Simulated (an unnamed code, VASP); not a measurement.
**One calculation of W, two programs**

The input INCAR:

```
PREC = Accurate
ENCUT = 600
EDIFF = 1E-6
ISMEAR = 0
SIGMA = 0.1
LREAL = False
LASPH = True
NELM = 80
ALGO = Fast
ISIF = 3
LWAVE = False
LCHARG = False
GGA = PS
IBRION = 2
NSW = 80
EDIFFG = -0.015
```

Contents of KPOINTS:

```
Automatic mesh
0
Gamma
  14 14 14
```

The input POSCAR:

```
W
1.0
    3.1543818990      0.0000000000      0.0000000000
    0.0000000000      3.1543818990      0.0000000000
   -1.5771909495     -1.5771909495      4.7315728484
W
3
Direct
    0.0000000000      0.0000000000      0.0000000000
    0.3333333333      0.3333333333      0.6666666667
    0.6666666667      0.6666666667      0.3333333333
```

Input for the unnamed code:

```yaml
crystal:
  lattice:
    - [3.154381899, 0.0, 0.0]
    - [0.0, 3.154381899, 0.0]
    - [-1.5771909495, -1.5771909495, 4.7315728484]
  atoms:
    - { symbol: W, position: [0.0, 0.0, 0.0] }
    - { symbol: W, position: [0.3333333333, 0.3333333333, 0.6666666667] }
    - { symbol: W, position: [0.6666666667, 0.6666666667, 0.3333333333] }
basis:
  ecutwfc: 420
kpoints:
  mp_grid: { grid: [14, 14, 14] }
hamiltonian:
  xc: pbesol
scf:
  occupations: { method: gaussian, width: 0.1 }
output:
  forces: true
  stress: true
  eigenvalues: true
  write_density: true
  write_potential: true
  elf: true
  volumetric_format: npy
relax:
  adjacent_minimum: "off"
  f_tol: 0.015
  max_steps: 60
  cell: { stress_tol: 0.15 }
```

Alike in both runs: task relaxation of cell and atoms; functional PBEsol; k mesh 14 × 14 × 14; occupations gaussian, width 0.1 eV; no spin polarisation.

|  | VASP | unnamed code |
| --- | --- | --- |
| version | VASP 6.6.1 | unnamed code |
| potentials or method | VASP PAW PBE potentials, release 64 (W_sv) | scalar-relativistic, plane waves, PAW |
| plane-wave cutoff (eV) | 600 | 420 |
| valence electrons in the cell | 42 | 42 |

|  | VASP | unnamed code | unnamed code less VASP |
| --- | --- | --- | --- |
| gap on the k mesh at the Fermi level, each at its own relaxed structure (eV) | none | none | - |
| relaxed volume (Å³/atom) | 15.73 | 15.69 | -0.034 |
| relaxed length of the cell vector where the two differ most in proportion (Å) | 5.238 | 5.234 | -0.0044 |

VASP's potentials were made for PBE, not for PBEsol. A gap of «none» marks a metal or a gap that the smearing closes.

Spin-orbit coupling is off throughout.

Time and hardware:

|  | unnamed code | VASP |
| --- | --- | --- |
| wall time | 55 s | not given |
| run on | 1 thread | 1 core |
| processor | AMD EPYC 7R43 (Zen 3) | Intel Xeon Platinum 8488C (Sapphire Rapids) |
| launch command | `dft run input.yaml --threads 1 --pin off --max-ram 2560MiB --backend cpu --events-out ev --progress --plain --runs-dir out` | `mpirun -np 1 vasp_std > vasp.out` |

Each time is that of a single run on a host shared with other jobs, which can slow it. The unnamed code's time covers its whole relaxation, of 4 steps. The unnamed code was a development build. These times show the scale of the cost.
